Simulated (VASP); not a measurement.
A run of VASP 6.6.1 is set up as follows.

Contents of INCAR:

```
ALGO = Normal
EDIFF = 1E-6
ENCUT = 500
GGA = PE
GGA_COMPAT = F
ISIF = 2
ISMEAR = 0
ISPIN = 2
LASPH = T
LCHARG = T
LELF = T
LMAXMIX = 4
LORBIT = 11
LREAL = F
LVHAR = T
LWAVE = F
MAGMOM = 1 1 1 0
NBANDS = 30
NELM = 200
PREC = Accurate
SIGMA = 0.1
```

The input KPOINTS:

```
k-points
0
Gamma
  4 4 4
```

POSCAR

```
Sc3Al
1.0
   -2.8799230513      2.8799230513      2.8799230513
    2.8799230513     -2.8799230513      2.8799230513
    2.8799230513      2.8799230513     -2.8799230513
Sc Al
3 1
Direct
    0.0000000000      0.5000000000      0.5000000000
    0.5000000000      0.0000000000      0.5000000000
    0.5000000000      0.5000000000      0.0000000000
    0.0000000000      0.0000000000      0.0000000000
```

Potentials or basis: VASP PAW PBE potentials, release 64 (Sc_sv, Al).

Run with:

```sh
$ cat potpaw_PBE.64/Sc_sv/POTCAR potpaw_PBE.64/Al/POTCAR > POTCAR
$ mpirun -np 1 vasp_std > vasp.out
```

Question: Estimate the pressure.

Answer: 0.4 GPa.

Question: Estimate the site moments.

Answer: Sc +0.68; Al +0.01 μB.

Caveat: the k points lie up to 0.39 Å⁻¹ apart.

The PBE single point behind this (4 atoms in its input) took 43 s on one MPI rank of Intel Xeon (Emerald Rapids). The host was shared, so the time is rough.
